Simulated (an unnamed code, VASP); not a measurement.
## One calculation of Ta4N3, two programs

```
Ta N
1.0
     5.41072    0.00000    0.00000
    -2.70536    4.68582    0.00000
     0.00000    0.00000    5.46724
Ta N
4 3
Direct
  0.33333 0.66667 0.74198
  0.66667 0.33333 0.25802
  0.33333 0.66667 0.25802
  0.66667 0.33333 0.74198
  0.51487 0.00000 0.50000
  0.00000 0.51487 0.50000
  0.48513 0.48513 0.50000
```

Alike in both runs: task single point; functional PBE; k mesh 6 × 6 × 4; occupations gaussian, width 0.1 eV; collinear spin.

|  | VASP | unnamed code |
| --- | --- | --- |
| version | VASP 6.6.1 | unnamed code |
| potentials or method | VASP PAW PBE potentials, release 64 (Ta_pv, N), cutoff 600 eV | scalar-relativistic, plane waves, PAW |
| valence electrons in the cell | 59 | 67 |

The unnamed code gave:

- gap on the k mesh at the Fermi level (eV): none
- pressure (GPa): 0.0
- traceless stress, the component that is largest in VASP (GPa): -0.09
- rms of the force components (eV/Å): 0.002
- net moment per atom (μB): 0.00

Question: What did VASP give for the same quantities?

Answer: gap on the k mesh at the Fermi level (eV): none; pressure (GPa): 0.4; traceless stress, the component that is largest in VASP (GPa): 0.10; rms of the force components (eV/Å): 0.041; net moment per atom (μB): 0.00.

Atom by atom the forces differ by 0.041 eV/Å (rms over components). A gap of «none» marks a metal or a gap that the smearing closes. VASP's potentials hold 59 valence electrons a cell and the unnamed code's 67, so a difference there can come from the potentials and not from the codes. The unnamed code's warnings: seeded moment not kept.

Neither program's run includes spin-orbit coupling.

Run times:

- unnamed code: 18 s of wall time on 1 thread of an Intel Xeon 6975P-C (Granite Rapids), started by `dft run input.yaml --threads 1 --pin off --max-ram 2560MiB --backend cpu --events-out ev --progress --plain --runs-dir out`.

Each run was timed once on a shared host, so it is rough. A run may also have computed things that aren't shown. The unnamed code was a development build. These times show the scale of the cost.
